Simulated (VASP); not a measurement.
# TeMoS in VASP: further runs

The runs below take TeMoS through single point, with PBE+D3(BJ).

Program: VASP 6.6.1. These are calculated values, not measurements. Logs are shortened: lines on timing, memory, paths and dates and some standing lists are left out, and cuts for length are marked.

## Step 1: The cell of the first run

The cell holds a slab with vacuum, 3 atoms: a = 3.277 Å, b = 3.277 Å, c = 32.000 Å, α = 90.00°, β = 90.00°, γ = 120.00°.

## Step 2: Single point, PBE+D3(BJ)

INCAR reads:

```
PREC = Accurate
ENCUT = 400
EDIFF = 1E-6
ISMEAR = 0
SIGMA = 0.1
LREAL = False
LASPH = True
NELM = 120
ALGO = Normal
ISIF = 2
LWAVE = False
LCHARG = False
LDIPOL = True
IDIPOL = 3
DIPOL = 0.5 0.5 0.500
GGA = PE
IVDW = 12
NBANDS = 20
GGA_COMPAT = False
NELMDL = -8
```

KPOINTS reads:

```
Automatic mesh
0
Gamma
  6 6 1
```

POSCAR reads:

```
TeMoS
1.0
    3.2766208491      0.0000000000      0.0000000000
   -1.6383104245      2.8376368939      0.0000000000
    0.0000000000      0.0000000000     32.0000000000
Mo S Te
1 1 1
Direct
    0.0000000000      0.0000000000      0.5056414139
    0.3333333333      0.6666666667      0.5519377130
    0.6666666667      0.3333333333      0.4424208731
```

Potentials or basis: VASP PAW PBE potentials, release 64 (Mo_sv, S, Te).

The run is started by

```sh
$ cat potpaw_PBE.64/Mo_sv/POTCAR potpaw_PBE.64/S/POTCAR potpaw_PBE.64/Te/POTCAR > POTCAR
$ mpirun -np 1 vasp_std > vasp.out
```

OUTCAR:

```text
PREC = Accurate
   ENCUT = 400
   EDIFF = 1E-6
   ISMEAR = 0
   LREAL = False
   LASPH = True
   NELM = 120
   ISIF = 2
   GGA = PE
   IVDW = 12
   NELMDL = -8
 IVDW          = 12

 ion  position               nearest neighbor table
   1  0.000  0.000  0.506-   2 2.40   2 2.40   2 2.40   3 2.77   3 2.77   3 2.77
   2  0.333  0.667  0.552-   1 2.40   1 2.40   1 2.40
   3  0.667  0.333  0.442-   1 2.77   1 2.77   1 2.77

  LATTYP: Found a hexagonal cell.
 ALAT       =     3.2766208491
 C/A-ratio  =     9.7661589405

  Lattice vectors:

 A1 = (   3.2766208491,   0.0000000000,   0.0000000000)
 A2 = (  -1.6383104245,   2.8376368939,   0.0000000000)
 A3 = (   0.0000000000,   0.0000000000,  32.0000000000)

Analysis of symmetry for initial positions (statically):
=====================================================================
 Subroutine PRICEL returns:
 Original cell was already a primitive cell.

 Routine SETGRP: Setting up the symmetry group for a
 hexagonal supercell.

 Subroutine GETGRP returns: Found  6 space group operations
 (whereof  6 operations were pure point group operations)
 out of a pool of 24 trial point group operations.

The static configuration has the point symmetry C_3v.

Analysis of symmetry for dynamics (positions and initial velocities):
=====================================================================
 Subroutine PRICEL returns:
 Original cell was already a primitive cell.

 Routine SETGRP: Setting up the symmetry group for a
 hexagonal supercell.

 Subroutine GETGRP returns: Found  6 space group operations
 (whereof  6 operations were pure point group operations)
 out of a pool of 24 trial point group operations.

The dynamic configuration has the point symmetry C_3v.

 Subroutine INISYM returns: Found  6 space group operations
 (whereof  6 operations are pure point group operations),
 and found     1 'primitive' translations

----------------------------------------------------------------------------------------

                                     Primitive cell

  volume of cell :     297.5315

  direct lattice vectors                    reciprocal lattice vectors
     3.276620849  0.000000000  0.000000000     0.305192467  0.176202953  0.000000000
    -1.638310424  2.837636894  0.000000000     0.000000000  0.352405906  0.000000000
     0.000000000  0.000000000 32.000000000     0.000000000  0.000000000  0.031250000

  length of vectors
     3.276620849  3.276620849 32.000000000     0.352405906  0.352405906  0.031250000

  position of ions in fractional coordinates (direct lattice)
     0.000000000  0.000000000  0.505641414
     0.333333333  0.666666667  0.551937713
     0.666666667  0.333333333  0.442420873

  ion indices of the primitive-cell ions
   primitive index   ion index
                 1           1
                 2           2
                 3           3

----------------------------------------------------------------------------------------

 KPOINTS: Automatic mesh

Automatic generation of k-mesh.
 Grid dimensions read from file:
 generate k-points for:    6    6    1

 Generating k-lattice:

  Cartesian coordinates                     Fractional coordinates (reciprocal lattice)
     0.050865411  0.029367159  0.000000000     0.166666667  0.000000000  0.000000000
     0.000000000  0.058734318  0.000000000     0.000000000  0.166666667  0.000000000
     0.000000000  0.000000000  0.031250000     0.000000000  0.000000000  1.000000000

  Length of vectors
     0.058734318  0.058734318  0.031250000

  Shift w.r.t. Gamma in fractional coordinates (k-lattice)
     0.000000000  0.000000000  0.000000000

 Subroutine IBZKPT returns following result:
 ===========================================

 Found      7 irreducible k-points:

 Following reciprocal coordinates:
            Coordinates               Weight
  0.000000  0.000000  0.000000      1.000000
  0.166667  0.000000  0.000000      6.000000
  0.333333  0.000000  0.000000      6.000000
  0.500000  0.000000  0.000000      3.000000
  0.166667  0.166667  0.000000      6.000000
  0.333333  0.166667  0.000000     12.000000
  0.333333  0.333333  0.000000      2.000000
   k-points           NKPTS =      7   k-points in BZ     NKDIM =      7   number of bands    NBANDS=     20
   number of dos      NEDOS =    301   number of ions     NIONS =      3
   total plane-waves  NPLWV = 120960
   dimension x,y,z NGX =    24 NGY =   24 NGZ =  210
   dimension x,y,z NGXF=    48 NGYF=   48 NGZF=  420
   ions per type =               1   1   1
   NGX,Y,Z   is equivalent  to a cutoff of  12.18, 12.18, 10.91 a.u.
   NGXF,Y,Z  is equivalent  to a cutoff of  24.35, 24.35, 21.82 a.u.
 SYSTEM =  unknown system
   PREC   = accura    normal or accurate (medium, high low for compatibility)
   ISTART =      0    job   : 0-new  1-cont  2-samecut
   ICHARG =      2    charge: 1-file 2-atom 10-const
   ISPIN  =      1    spin polarized calculation?
   LNONCOLLINEAR =      F non collinear calculations
   LSORBIT =      F    spin-orbit coupling
   LASPH  =      T    aspherical Exc in radial PAW
   ENCUT  =  400.0 eV  29.40 Ry    5.42 a.u.   5.34  5.34 52.18*2*pi/ulx,y,z
   NELM   =    120;   NELMIN=  2; NELMDL= -8     # of ELM steps
   EDIFF  = 0.1E-05   stopping-criterion for ELM
   LREAL  =      F    real-space projection
   EDIFFG = 0.1E-04   stopping-criterion for IOM
   NSW    =      0    number of steps for IOM
   IBRION =     -1    ionic relax: 0-MD 1-quasi-New 2-CG
   NFREE  =      0    steps in history (QN), initial steepest desc. (CG)
   ISIF   =      2    stress and relaxation
   ISYM   =      2    0-nonsym 1-usesym 2-fastsym
   POTIM  = 0.5000    time-step for ionic-motion
   TEBEG  =    0.0;   TEEND  =   0.0 temperature during run
   PSTRESS=    0.0 pullay stress
   NELECT =      26.0000    total number of electrons
   NUPDOWN=      -1.0000    fix difference up-down
   EMIN   =  10.00;   EMAX   =-10.00  energy-range for DOS
   EFERMI =   0.00;   METHOD = LEGACY
   ISMEAR =     0;   SIGMA  =   0.10  broadening in eV -4-tet -1-fermi 0-gaus
   EFERMI_NEDOS =   21; number of points for ismear=-14 and -15
   IALGO  =     38    algorithm
   IMIX   =      4    mixing-type and parameters
     AMIX     =   0.40;   BMIX     =  1.00
     AMIX_MAG =   1.60;   BMIX_MAG =  1.00
  volume/ion in A,a.u.               =      99.18       669.28
  Fermi-wavevector in a.u.,A,eV,Ry     =   0.726477  1.372842  7.180723  0.527768
  Thomas-Fermi vector in A             =   1.817459
   LORBIT       =      0    0 simple, 1 ext, 2 COOP (PROOUT), +10 PAW based schemes
   GGA     = PE    functional components
   LHFCALC =     F    Hartree Fock is set to
   AEXX    =    0.0000 exact exchange contribution
   IVDW    =    12    specifies the selected vdW correction
   LEPSILON=     F    determine dielectric tensor
   LRPA    =     F    only Hartree local field effects (RPA)
 non-spin polarized calculation
 Gauss-broadening in eV      SIGMA  =   0.10
  energy-cutoff  :      400.00
  volume of cell :      297.53
 maximum number of plane-waves:      5469
 NGX is ok and might be reduce to    24
   NGX = 11   NGY = 11   NGZ =105

 number of electron      26.0000000 magnetization

 dipolmoment           0.000000      0.000000      0.068325 electrons x Angstroem

 Free energy of the ion-electron system (eV)
  ---------------------------------------------------
  ext. energy  EPLUGINS =         0.00000000
  ---------------------------------------------------
  free energy    TOTEN  =       -19.25388707 eV

  energy without entropy =      -19.25388265  energy(sigma->0) =      -19.25388486

 E-fermi :  -1.7791     XC(G=0):  -2.6261

 val. band max:       -2.0490735449   @ k =   0.3333   0.3333   0.0000
 cond. band min:      -1.4904920918   @ k =   0.1667   0.1667   0.0000
 fundamental gap:      0.5585814531
 Fermi energy:        -1.7790891211

 k-point     1 :       0.0000    0.0000    0.0000
  band No.  band energies     occupation
      1     -63.2381      2.00000
      2     -37.3678      2.00000
      3     -37.2347      2.00000
      4     -37.2347      2.00000
      5     -16.1152      2.00000
      6     -15.2519      2.00000
      7      -7.9117      2.00000
      8      -5.4459      2.00000
      9      -5.1450      2.00000
     10      -5.1450      2.00000
     11      -2.4991      2.00000
     12      -2.4991      2.00000
     13      -2.4681      2.00000
     14      -0.4933      0.00000
     15      -0.4933      0.00000
     16       1.3224      0.00000
     17       2.0946      0.00000
     18       2.0946      0.00000
     19       2.2615      0.00000
     20       2.8882      0.00000

 k-point     2 :       0.1667    0.0000    0.0000
  band No.  band energies     occupation
      1     -63.2317      2.00000
      2     -37.3548      2.00000
      3     -37.3032      2.00000
      4     -37.2506      2.00000
      5     -15.7096      2.00000
      6     -14.9753      2.00000
      7      -7.4190      2.00000
      8      -6.3079      2.00000
      9      -5.0407      2.00000
     10      -4.6688      2.00000
     11      -3.7552      2.00000
     12      -2.8176      2.00000
     13      -2.5705      2.00000
     14      -1.0758      0.00000
     15      -0.3164      0.00000
     16       0.5908      0.00000
     17       1.6016      0.00000
     18       1.8905      0.00000
     19       2.7843      0.00000
     20       3.4219      0.00000

 k-point     3 :       0.3333    0.0000    0.0000
  band No.  band energies     occupation
      1     -63.2191      2.00000
      2     -37.4394      2.00000
      3     -37.3270      2.00000
      4     -37.2826      2.00000
      5     -14.9634      2.00000
      6     -13.9861      2.00000
      7      -7.2721      2.00000
      8      -6.7881      2.00000
      9      -6.0921      2.00000
     10      -5.1807      2.00000
     11      -4.7788      2.00000
     12      -3.2918      2.00000
     13      -2.6684      2.00000
     14      -1.3008      0.00000
     15      -0.6150      0.00000
     16       1.1053      0.00000
     17       1.4477      0.00000
     18       3.3261      0.00000
     19       3.7535      0.00000
     20       4.2016      0.00000

 k-point     4 :       0.5000    0.0000    0.0000
  band No.  band energies     occupation
      1     -63.2127      2.00000
      2     -37.5061      2.00000
      3     -37.3137      2.00000
      4     -37.2985      2.00000
      5     -14.6596      2.00000
      6     -12.9554      2.00000
      7      -8.7201      2.00000
      8      -7.2180      2.00000
      9      -6.1504      2.00000
     10      -5.3574      2.00000
     11      -4.7037      2.00000
     12      -3.4642      2.00000
     13      -2.4712      2.00000
     14      -0.6183      0.00000
     15      -0.6064      0.00000
     16       1.3297      0.00000
     17       1.4141      0.00000
     18       2.9880      0.00000
     19       3.2986      0.00000
     20       4.6128      0.00000

 k-point     5 :       0.1667    0.1667    0.0000
  band No.  band energies     occupation
      1     -63.2222      2.00000
      2     -37.3930      2.00000
      3     -37.3338      2.00000
      4     -37.2876      2.00000
      5     -15.1259      2.00000
      6     -14.3376      2.00000
      7      -6.8601      2.00000
      8      -6.5808      2.00000
      9      -5.8512      2.00000
     10      -5.1379      2.00000
     11      -4.3258      2.00000
     12      -3.8788      2.00000
     13      -2.5713      2.00000
     14      -1.4905      0.00004
     15      -0.5972      0.00000
     16       0.3576      0.00000
     17       1.2407      0.00000
     18       2.9784      0.00000
     19       3.8187      0.00000
     20       4.3576      0.00000

 k-point     6 :       0.3333    0.1667    0.0000
  band No.  band energies     occupation
      1     -63.2127      2.00000
      2     -37.4715      2.00000
      3     -37.3341      2.00000
      4     -37.3135      2.00000
      5     -14.6390      2.00000
      6     -13.0991      2.00000
      7      -7.8885      2.00000
      8      -7.1017      2.00000
      9      -5.9251      2.00000
     10      -5.7073      2.00000
     11      -4.8921      2.00000
     12      -4.5573      2.00000
     13      -2.3994      2.00000
     14      -1.3844      0.00000
     15      -0.3446      0.00000
     16       0.4638      0.00000
     17       1.5645      0.00000
     18       3.4398      0.00000
     19       4.5477      0.00000
     20       5.1420      0.00000

 k-point     7 :       0.3333    0.3333    0.0000
  band No.  band energies     occupation
      1     -63.2095      2.00000
      2     -37.4304      2.00000
      3     -37.4170      2.00000
      4     -37.3071      2.00000
      5     -14.4665      2.00000
      6     -12.5446      2.00000
      7      -7.2567      2.00000
      8      -7.2319      2.00000
      9      -7.1256      2.00000
     10      -5.6571      2.00000
     11      -5.3754      2.00000
     12      -5.1335      2.00000
     13      -2.0491      1.99987
     14      -1.3254      0.00000
     15      -1.0134      0.00000
     16       1.1503      0.00000
     17       1.4025      0.00000
     18       3.0031      0.00000
     19       4.8767      0.00000
     20       5.5074      0.00000

------------------------ aborting loop because EDIFF is reached ----------------------------------------

 vacuum level on the upper side and lower side of the slab       (xc-potential included)         0.645        -0.660

 Edisp (eV)   -1.10398

 E8    (eV) :    -0.5110

  FORCE on cell =-STRESS in cart. coord.  units (eV):
  Direction    XX          YY          ZZ          XY          YZ          ZX
  --------------------------------------------------------------------------------------
  -------------------------------------------------------------------------------------
  Total      -0.12128    -0.12128    -0.02196    -0.00000     0.00000    -0.00000
  in kB      -0.65309    -0.65309    -0.11824    -0.00000     0.00000    -0.00000
  external pressure =       -0.47 kB  Pullay stress =        0.00 kB

 VOLUME and BASIS-vectors are now :
 -----------------------------------------------------------------------------
  energy-cutoff  :      400.00
  volume of cell :      297.53
      direct lattice vectors                 reciprocal lattice vectors
     3.276620849  0.000000000  0.000000000     0.305192467  0.176202953  0.000000000
    -1.638310424  2.837636894  0.000000000     0.000000000  0.352405906  0.000000000
     0.000000000  0.000000000 32.000000000     0.000000000  0.000000000  0.031250000

 POSITION                                       TOTAL-FORCE (eV/Angst)
 -----------------------------------------------------------------------------------
      0.00000      0.00000     16.18053         0.000000     -0.000000      0.020859
     -0.00000      1.89176     17.66201         0.000000     -0.000000      0.014689
      1.63831      0.94588     14.15747        -0.000000      0.000000     -0.035548
 -----------------------------------------------------------------------------------
    total drift:                               -0.000000     -0.000000     -0.000598

  FREE ENERGIE OF THE ION-ELECTRON SYSTEM (eV)
  ---------------------------------------------------
  free  energy   TOTEN  =       -20.3578651046 eV

  energy  without entropy=      -20.3578606905  energy(sigma->0) =      -20.35786290

 vacuum level on the upper side and lower side of the slab         3.422         2.092
```

Run time: 2.5 min. Hardware: 1 thread of Intel Xeon (Emerald Rapids), shared host; peak memory 0.35 GiB.

Results:

* Free energy: -20.3579 eV
* Largest force: 0.036 eV/Å
* Band gap on the k mesh: 0.56 eV (least direct gap 0.72 eV)
* Dispersion energy per atom: -0.368 eV

Forces in eV/Å, atoms in the order of the input:
```
Mo   0.000  0.000  0.021
S    0.000  0.000  0.015
Te   0.000  0.000 -0.036
```

Caveat: spin-orbit coupling is left out, which moves the levels of the heavy elements.

## Step 3: Single point, PBE+D3(BJ) (biaxial strain -0.020, then relaxed in part)

INCAR reads:

```
SYSTEM = TeMoS
  PREC = Accurate
  ENCUT = 400
  EDIFF = 1E-6
  ISMEAR = 0
  SIGMA = 0.02
  LREAL = .False.
  LASPH = .True.
  NELM = 120
  ALGO = Normal
  ISIF = 2
  LWAVE = .False.
  LCHARG = .False.
  LDIPOL = .True.
  IDIPOL = 3
  DIPOL = 0.5 0.5 0.500
  GGA = PE
  IVDW = 12
  NBANDS = 20
  GGA_COMPAT = .False.
  NELMDL = -8
```

KPOINTS reads:

```
Automatic mesh
0
Gamma
  12 12 1
  0 0 0
```

POSCAR reads:

```
TeMoS
1.0
    3.2120701117      0.0000000000      0.0000000000
   -1.6060350558      2.7817343155      0.0000000000
    0.0000000000      0.0000000000     32.0000000000
Mo S Te
1 1 1
Direct
    0.0000000000      0.0000000000      0.5056666128
    0.3333333333      0.6666666667      0.5528884416
    0.6666666667      0.3333333333      0.4414449456
```

Potentials or basis: VASP PAW PBE potentials, release 64 (Mo_sv, S, Te).

The run is started by

```sh
$ cat potpaw_PBE.64/Mo_sv/POTCAR potpaw_PBE.64/S/POTCAR potpaw_PBE.64/Te/POTCAR > POTCAR
$ mpirun -np 1 vasp_std > vasp.out
```

It took 2.4 min on 1 thread of Intel Xeon 8481C, shared host; peak memory 0.38 GiB.

It converged, with:

- Free energy: -20.3179 eV
- Largest force: 0.014 eV/Å
- Band gap on the k mesh: 0.46 eV (least direct gap 0.60 eV)
- Dispersion energy per atom: -0.381 eV

Forces in eV/Å, atoms in the order of the input:
```
Mo   0.000  0.000  0.014
S    0.000  0.000 -0.005
Te   0.000  0.000 -0.009
```

Levels at points of the mesh, in eV from the valence-band top:
```
           k point  band 9  band 10  band 11  band 12  band 13  band 14  band 15  band 16  band 17  band 18
(0.00, 0.00, 0.00)   -2.77    -2.77    -0.48    -0.21    -0.21     1.96     1.96     3.41     4.38     4.54
(0.50, 0.00, 0.00)   -4.07    -3.06    -2.54    -1.38    -0.08     1.56     1.84     3.68     3.69     5.18
```

Caveat: the cell differs from its parent crystal (biaxial strain -0.020, then relaxed in part); spin-orbit coupling is left out, which moves the levels of the heavy elements.

## Step 4: Single point, PBE+D3(BJ) (biaxial strain -0.040, then relaxed in part)

INCAR reads:

```
  ALGO = Normal
  DIPOL = 0.5 0.5 0.500
  EDIFF = 1E-6
  ENCUT = 400
  GGA = PE
  GGA_COMPAT = False
  IDIPOL = 3
  ISIF = 2
  ISMEAR = 0
  IVDW = 12
  LASPH = True
  LCHARG = False
  LDIPOL = True
  LREAL = False
  LWAVE = False
  NBANDS = 20
  NELM = 120
  NELMDL = -8
  PREC = Accurate
  SIGMA = 0.02
```

KPOINTS reads:

```
k-points
0
Gamma
  12 12 1
```

POSCAR reads:

```
TeMoS
1.0
    3.1465176605      0.0000000000      0.0000000000
   -1.5732588302      2.7249642274      0.0000000000
    0.0000000000      0.0000000000     32.0000000000
Mo S Te
1 1 1
Direct
    0.0000000000      0.0000000000      0.5056798944
    0.3333333333      0.6666666667      0.5538038923
    0.6666666667      0.3333333333      0.4405162133
```

The run is started by

```sh
$ cat potpaw_PBE.64/Mo_sv/POTCAR potpaw_PBE.64/S/POTCAR potpaw_PBE.64/Te/POTCAR > POTCAR
$ mpirun -np 1 vasp_std > vasp.out
```

Run time: 2.3 min. Hardware: 1 thread of Intel Xeon 8481C, shared host; peak memory 0.38 GiB.

Results (log left out):

- Free energy: -20.2193 eV
- Largest force: 0.016 eV/Å
- Band gap on the k mesh: 0.32 eV (least direct gap 0.67 eV)
- Dispersion energy per atom: -0.394 eV

Forces on the atoms (eV/Å):
```
Mo   0.000  0.000  0.016
S    0.000  0.000 -0.006
Te   0.000  0.000 -0.009
```

Levels at points of the mesh, in eV from the valence-band top:
| k point | band 10 | band 11 | band 12 | band 13 | band 14 | band 15 | band 16 | band 17 |
| --- | --- | --- | --- | --- | --- | --- | --- | --- |
| (0.00, 0.00, 0.00) | -2.71 | -0.83 | -0.22 | -0.22 | 2.11 | 2.11 | 3.14 | 4.16 |
| (0.50, 0.00, 0.00) | -3.08 | -2.70 | -1.61 | 0.00 | 1.38 | 2.02 | 3.64 | 3.74 |

Caveat: the cell differs from its parent crystal (biaxial strain -0.040, then relaxed in part); spin-orbit coupling is left out, which moves the levels of the heavy elements.

## Step 5: Overview

```tsv
cell	k mesh	smearing	gap on the mesh (eV)	largest force (eV/Å)
a = 3.277, b = 3.277, c = 32.000 Å, angles 90.0, 90.0, 120.0°, 3 atoms, atomic positions A	6 × 6 × 1	gaussian 0.1 eV	0.56	0.04
a = 3.212, b = 3.212, c = 32.000 Å, angles 90.0, 90.0, 120.0°, 3 atoms, atomic positions B	12 × 12 × 1	gaussian 0.02 eV	0.46	0.01
a = 3.147, b = 3.147, c = 32.000 Å, angles 90.0, 90.0, 120.0°, 3 atoms, atomic positions C	12 × 12 × 1	gaussian 0.02 eV	0.32	0.02
```

Alike in all rows: task single point; level PBE+D3(BJ); potentials or basis VASP PAW PBE potentials, release 64 (Mo_sv, S, Te); no spin polarisation; cutoff (eV) 400.

Caveats: spin-orbit coupling is left out, which moves the levels of the heavy elements.

Total energies depend on the potentials used, so only differences within one code and one set of settings carry meaning.
